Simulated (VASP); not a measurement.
Set up this calculation in VASP 6.6.1, as the native input.

```
Task                   : single point
Functional             : PBE
Potentials or basis    : VASP PAW PBE potentials, release 64 (Cu)
Cutoff                 : 520 eV
k mesh                 : 18 × 18 × 16
Occupations            : gaussian, width 0.1 eV
Spin                   : no spin polarisation
Dipole correction      : no
Further INCAR settings : ALGO = Fast; EDIFF = 1e-06; NBANDS = 18
```

The structure of Cu lies in POSCAR:

```
Cu
1.0
    1.2386412945     -4.0308860292      0.0000000000
    1.2386412945      4.0308860292      0.0000000000
    0.0000000000      0.0000000000      2.5142119659
Cu
2
Direct
    0.1340351705      0.8659648295      0.2500000000
    0.8659648295      0.1340351705      0.7500000000
```

These files were run (other wordings do the same):

INCAR

```
SYSTEM = Cu
ALGO = Fast
EDIFF = 1E-6
ENCUT = 520
GGA = PE
ISIF = 2
ISMEAR = 0
LASPH = .TRUE.
LCHARG = .TRUE.
LELF = .TRUE.
LREAL = .FALSE.
LVHAR = .TRUE.
LWAVE = .FALSE.
NBANDS = 18
NELM = 60
PREC = Accurate
SIGMA = 0.1
```

KPOINTS

```
k-points
0
G
  18 18 16
  0 0 0
```

Potentials or basis: VASP PAW PBE potentials, release 64 (Cu).

Launch:

```bash
$ cat potpaw_PBE.64/Cu/POTCAR > POTCAR
$ mpirun -np 1 vasp_std > vasp.out
```

Results of the run:

The pressure is 1.4 GPa and the largest force is 0.005 eV/Å. The band gap on the k mesh is zero (bands 11 and 12 overlap by 5.56 eV).

Wall time 12 min on 1 thread of Intel Xeon 8259CL (shared host), peak memory 0.41 GiB.
